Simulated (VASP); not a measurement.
# SiC in VASP: single point with PBE

Aim: the single point of SiC with PBE.

Program: VASP 6.6.1. These are calculated values, not measurements. Logs are shortened: lines on timing, memory, paths and dates and some standing lists are left out, and cuts for length are marked.

### 1 The cell of the first run

The cell holds a slab with vacuum, 12 atoms: a = 3.092 Å, b = 3.092 Å, c = 28.315 Å, α = 90.00°, β = 90.00°, γ = 120.00°.

### 2 Single point, PBE

INCAR

```
ALGO = Normal ; AMIX = 0.1
AMIX_MAG = 0.4 ; BMIX = 1E-4
BMIX_MAG = 1E-4 ; DIPOL = 0.5 0.5 0.500
EDIFF = 1E-6 ; ENCUT = 640
GGA = PE ; GGA_COMPAT = False
IDIPOL = 3 ; ISIF = 2
ISMEAR = 0 ; KPAR = 4
LASPH = True ; LCHARG = True
LDIPOL = True ; LREAL = False
LVACPOTAV = True ; LVHAR = True
LWAVE = False ; NBANDS = 36
NELM = 300 ; NELMDL = -8
PREC = Accurate ; SIGMA = 0.05
```

KPOINTS

```
k-points
0
Gamma
  9 9 1
```

POSCAR

```
SiC
1.0
    3.0917664104      0.0000000000      0.0000000000
   -1.5458832052      2.6775482539      0.0000000000
    0.0000000000      0.0000000000     28.3148762731
C Si
6 6
Direct
    0.3333333333      0.6666666667      0.2723826456
    0.6666666667      0.3333333333      0.3557961173
    0.3333333333      0.6666666667      0.4438794452
    0.6666666667      0.3333333333      0.5333407712
    0.3333333333      0.6666666667      0.6230454606
    0.6666666667      0.3333333333      0.7134646856
    0.6666666667      0.3333333333      0.2846168878
    0.3333333333      0.6666666667      0.3752300856
    0.6666666667      0.3333333333      0.4650482953
    0.3333333333      0.6666666667      0.5547454052
    0.6666666667      0.3333333333      0.6444954089
    0.3333333333      0.6666666667      0.7339547917
```

Potentials or basis: VASP PAW PBE potentials, release 64 (C, Si).

The run is started by

```bash
$ cat potpaw_PBE.64/C/POTCAR potpaw_PBE.64/Si/POTCAR > POTCAR
$ mpirun -np 4 vasp_std > vasp.out
```

OUTCAR:

```text
AMIX = 0.1
   AMIX_MAG = 0.4
   EDIFF = 1E-6
   ENCUT = 640
   GGA = PE
   ISIF = 2
   ISMEAR = 0
   LASPH = True
   LREAL = False
   NELM = 300
   NELMDL = -8
   PREC = Accurate

 ion  position               nearest neighbor table
   1  0.333  0.667  0.272-   7 1.82   7 1.82   7 1.82
   2  0.667  0.333  0.356-   8 1.87   8 1.87   8 1.87   7 2.02
   3  0.333  0.667  0.444-   9 1.88   9 1.88   9 1.88   8 1.94
   4  0.667  0.333  0.533-  10 1.89  10 1.89  10 1.89   9 1.93
   5  0.333  0.667  0.623-  11 1.89  11 1.89  11 1.89  10 1.93
   6  0.667  0.333  0.713-  12 1.88  12 1.88  12 1.88  11 1.95
   7  0.667  0.333  0.285-   1 1.82   1 1.82   1 1.82   2 2.02   8 3.13   8 3.13   8 3.13
   8  0.333  0.667  0.375-   2 1.87   2 1.87   2 1.87   3 1.94   9 3.11   9 3.11   9 3.11   7 3.13
                             7 3.13   7 3.13
   9  0.667  0.333  0.465-   3 1.88   3 1.88   3 1.88   4 1.93  10 3.10  10 3.10  10 3.10   8 3.11
                             8 3.11   8 3.11
  10  0.333  0.667  0.555-   4 1.89   4 1.89   4 1.89   5 1.93   9 3.10   9 3.10   9 3.10  11 3.11
                            11 3.11  11 3.11
  11  0.667  0.333  0.644-   5 1.89   5 1.89   5 1.89   6 1.95  12 3.10  12 3.10  12 3.10  10 3.11
                            10 3.11  10 3.11
  12  0.333  0.667  0.734-   6 1.88   6 1.88   6 1.88  11 3.10  11 3.10  11 3.10

  LATTYP: Found a hexagonal cell.
 ALAT       =     3.0917664104
 C/A-ratio  =     9.1581550850

  Lattice vectors:

 A1 = (   3.0917664104,   0.0000000000,   0.0000000000)
 A2 = (  -1.5458832052,   2.6775482539,   0.0000000000)
 A3 = (   0.0000000000,   0.0000000000,  28.3148762731)

Analysis of symmetry for initial positions (statically):
=====================================================================
 Subroutine PRICEL returns:
 Original cell was already a primitive cell.

 Routine SETGRP: Setting up the symmetry group for a
 hexagonal supercell.

 Subroutine GETGRP returns: Found  6 space group operations
 (whereof  6 operations were pure point group operations)
 out of a pool of 24 trial point group operations.

The static configuration has the point symmetry C_3v.

Analysis of symmetry for dynamics (positions and initial velocities):
=====================================================================
 Subroutine PRICEL returns:
 Original cell was already a primitive cell.

 Routine SETGRP: Setting up the symmetry group for a
 hexagonal supercell.

 Subroutine GETGRP returns: Found  6 space group operations
 (whereof  6 operations were pure point group operations)
 out of a pool of 24 trial point group operations.

The dynamic configuration has the point symmetry C_3v.

 Subroutine INISYM returns: Found  6 space group operations
 (whereof  6 operations are pure point group operations),
 and found     1 'primitive' translations

----------------------------------------------------------------------------------------

                                     Primitive cell

  volume of cell :     234.4006

  direct lattice vectors                    reciprocal lattice vectors
     3.091766410  0.000000000  0.000000000     0.323439700  0.186737998  0.000000000
    -1.545883205  2.677548254  0.000000000     0.000000000  0.373475996  0.000000000
     0.000000000  0.000000000 28.314876273     0.000000000  0.000000000  0.035317124

  length of vectors
     3.091766410  3.091766410 28.314876273     0.373475996  0.373475996  0.035317124

  position of ions in fractional coordinates (direct lattice)
     0.333333333  0.666666667  0.272382646
     0.666666667  0.333333333  0.355796117
     0.333333333  0.666666667  0.443879445
     0.666666667  0.333333333  0.533340771
     0.333333333  0.666666667  0.623045461
     0.666666667  0.333333333  0.713464686
     0.666666667  0.333333333  0.284616888
     0.333333333  0.666666667  0.375230086
     0.666666667  0.333333333  0.465048295
     0.333333333  0.666666667  0.554745405
     0.666666667  0.333333333  0.644495409
[... 28 lines left out ...]
     0.035937744  0.020748666  0.000000000     0.111111111  0.000000000  0.000000000
     0.000000000  0.041497333  0.000000000     0.000000000  0.111111111  0.000000000
     0.000000000  0.000000000  0.035317124     0.000000000  0.000000000  1.000000000

  Length of vectors
     0.041497333  0.041497333  0.035317124

  Shift w.r.t. Gamma in fractional coordinates (k-lattice)
     0.000000000  0.000000000  0.000000000

 Subroutine IBZKPT returns following result:
 ===========================================

 Found     12 irreducible k-points:

 Following reciprocal coordinates:
            Coordinates               Weight
  0.000000  0.000000  0.000000      1.000000
  0.111111 -0.000000  0.000000      6.000000
  0.222222  0.000000  0.000000      6.000000
  0.333333 -0.000000  0.000000      6.000000
  0.444444  0.000000  0.000000      6.000000
  0.111111  0.111111  0.000000      6.000000
  0.222222  0.111111  0.000000     12.000000
  0.333333  0.111111  0.000000     12.000000
  0.444444  0.111111  0.000000      6.000000
  0.222222  0.222222  0.000000      6.000000
  0.333333  0.222222  0.000000     12.000000
  0.333333  0.333333  0.000000      2.000000
   k-points           NKPTS =     12   k-points in BZ     NKDIM =     12   number of bands    NBANDS=     36
   number of dos      NEDOS =    301   number of ions     NIONS =     12
   total plane-waves  NPLWV = 188160
   dimension x,y,z NGX =    28 NGY =   28 NGZ =  240
   dimension x,y,z NGXF=    56 NGYF=   56 NGZF=  480
   ions per type =               6   6
   NGX,Y,Z   is equivalent  to a cutoff of  15.06, 15.06, 14.09 a.u.
   NGXF,Y,Z  is equivalent  to a cutoff of  30.11, 30.11, 28.18 a.u.
 SYSTEM =  unknown system
   PREC   = accura    normal or accurate (medium, high low for compatibility)
   ISTART =      0    job   : 0-new  1-cont  2-samecut
   ICHARG =      2    charge: 1-file 2-atom 10-const
   ISPIN  =      1    spin polarized calculation?
   LNONCOLLINEAR =      F non collinear calculations
   LSORBIT =      F    spin-orbit coupling
   LASPH  =      T    aspherical Exc in radial PAW
   ENCUT  =  640.0 eV  47.04 Ry    6.86 a.u.   6.38  6.38 58.41*2*pi/ulx,y,z
   NELM   =    300;   NELMIN=  2; NELMDL= -8     # of ELM steps
   EDIFF  = 0.1E-05   stopping-criterion for ELM
   LREAL  =      F    real-space projection
   EDIFFG = 0.1E-04   stopping-criterion for IOM
   NSW    =      0    number of steps for IOM
   IBRION =     -1    ionic relax: 0-MD 1-quasi-New 2-CG
   NFREE  =      0    steps in history (QN), initial steepest desc. (CG)
   ISIF   =      2    stress and relaxation
   ISYM   =      2    0-nonsym 1-usesym 2-fastsym
   POTIM  = 0.5000    time-step for ionic-motion
   TEBEG  =    0.0;   TEEND  =   0.0 temperature during run
   PSTRESS=    0.0 pullay stress
   NELECT =      48.0000    total number of electrons
   NUPDOWN=      -1.0000    fix difference up-down
   EMIN   =  10.00;   EMAX   =-10.00  energy-range for DOS
   EFERMI =   0.00;   METHOD = LEGACY
   ISMEAR =     0;   SIGMA  =   0.05  broadening in eV -4-tet -1-fermi 0-gaus
   EFERMI_NEDOS =   21; number of points for ismear=-14 and -15
   IALGO  =     38    algorithm
   IMIX   =      4    mixing-type and parameters
     AMIX     =   0.10;   BMIX     =  0.00
     AMIX_MAG =   0.40;   BMIX_MAG =  0.00
  volume/ion in A,a.u.               =      19.53       131.82
  Fermi-wavevector in a.u.,A,eV,Ry     =   0.964945  1.823481 12.668629  0.931118
  Thomas-Fermi vector in A             =   2.094619
   LORBIT       =      0    0 simple, 1 ext, 2 COOP (PROOUT), +10 PAW based schemes
   GGA     = PE    functional components
   LHFCALC =     F    Hartree Fock is set to
   AEXX    =    0.0000 exact exchange contribution
   IVDW    =     0    specifies the selected vdW correction
   LEPSILON=     F    determine dielectric tensor
   LRPA    =     F    only Hartree local field effects (RPA)
 non-spin polarized calculation
 Gauss-broadening in eV      SIGMA  =   0.05
  energy-cutoff  :      640.00
  volume of cell :      234.40
 maximum number of plane-waves:      8673
 NGX is ok and might be reduce to    28

 dipolmoment           0.000000      0.000000      0.000231 electrons x Angstroem

 number of electron      48.0000000 magnetization

 dipolmoment           0.000000      0.000000     -0.059419 electrons x Angstroem

 Free energy of the ion-electron system (eV)
  ---------------------------------------------------
  ext. energy  EPLUGINS =         0.00000000
  ---------------------------------------------------
  free energy    TOTEN  =       -86.36035438 eV

  energy without entropy =      -86.34349548  energy(sigma->0) =      -86.35192493

 E-fermi :   2.5059     XC(G=0):  -6.6593

 val. band max:        2.4951601439   @ k =   0.3333   0.2222   0.0000
 cond. band min:       2.5100841148   @ k =   0.2222   0.2222   0.0000
 fundamental gap:      0.0149239709
 Fermi energy:         2.5058705355

 k-point     1 :       0.0000    0.0000    0.0000
  band No.  band energies     occupation
      1     -13.9685      2.00000
      2     -13.3736      2.00000
      3     -12.8035      2.00000
      4     -12.0825      2.00000
      5     -11.2614      2.00000
      6     -10.1936      2.00000
[... 457 lines left out ...]
     35       9.4460      0.00000
     36      10.0592      0.00000

------------------------ aborting loop because EDIFF is reached ----------------------------------------

  FORCE on cell =-STRESS in cart. coord.  units (eV):
  Direction    XX          YY          ZZ          XY          YZ          ZX
  --------------------------------------------------------------------------------------
  -------------------------------------------------------------------------------------
  Total        2.3733947      2.3733947     -0.2046515     -0.0000000      0.0000000     -0.0000000
  in kB       16.2226539     16.2226539     -1.3988361     -0.0000000      0.0000000     -0.0000000
  external PRESSURE =      10.3488239 kB  Pullay stress =       0.0000000 kB

 VOLUME and BASIS-vectors are now :
 -----------------------------------------------------------------------------
  energy-cutoff  :      640.00
  volume of cell :      234.40
      direct lattice vectors                 reciprocal lattice vectors
     3.091766410  0.000000000  0.000000000     0.323439700  0.186737998  0.000000000
    -1.545883205  2.677548254  0.000000000     0.000000000  0.373475996  0.000000000
     0.000000000  0.000000000 28.314876273     0.000000000  0.000000000  0.035317124

 POSITION                                       TOTAL-FORCE (eV/Angst)
 -----------------------------------------------------------------------------------
     -0.00000      1.78503      7.71248         0.000000     -0.000000      0.006713
      1.54588      0.89252     10.07432        -0.000000     -0.000000      0.018535
     -0.00000      1.78503     12.56839         0.000000      0.000000     -0.002312
      1.54588      0.89252     15.10148        -0.000000     -0.000000     -0.010177
     -0.00000      1.78503     17.64146        -0.000000      0.000000     -0.006874
      1.54588      0.89252     20.20166        -0.000000     -0.000000     -0.012215
      1.54588      0.89252      8.05889        -0.000000     -0.000000     -0.033121
     -0.00000      1.78503     10.62459         0.000000     -0.000000     -0.010221
      1.54588      0.89252     13.16778         0.000000     -0.000000      0.022129
     -0.00000      1.78503     15.70755        -0.000000     -0.000000      0.013261
      1.54588      0.89252     18.24881        -0.000000     -0.000000      0.012318
     -0.00000      1.78503     20.78184         0.000000     -0.000000      0.001964
 -----------------------------------------------------------------------------------
    total drift:                               -0.000000      0.000000      0.022670

  FREE ENERGIE OF THE ION-ELECTRON SYSTEM (eV)
  ---------------------------------------------------
  free  energy   TOTEN  =       -86.3603543802 eV

  energy  without entropy=      -86.3434954781  energy(sigma->0) =      -86.35192493

 vacuum level on the upper side and lower side of the slab         6.814         8.113
```

It took 21 min on 4 MPI ranks of Intel Xeon Platinum 8375C at 2.90GHz (Ice Lake), shared host; peak memory 0.5 GiB.

What came out:

```
Free energy            : -86.3604 eV
Largest force          : 0.033 eV/Å
Band gap on the k mesh : zero (bands 24 and 25 overlap by 0.34 eV)
```

Forces in eV/Å, atoms in the order of the input:
```
C    0.000  0.000  0.007
C    0.000  0.000  0.019
C    0.000  0.000 -0.002
C    0.000  0.000 -0.010
C    0.000  0.000 -0.007
C    0.000  0.000 -0.012
Si   0.000  0.000 -0.033
Si   0.000  0.000 -0.010
Si   0.000  0.000  0.022
Si   0.000  0.000  0.013
Si   0.000  0.000  0.012
Si   0.000  0.000  0.002
```
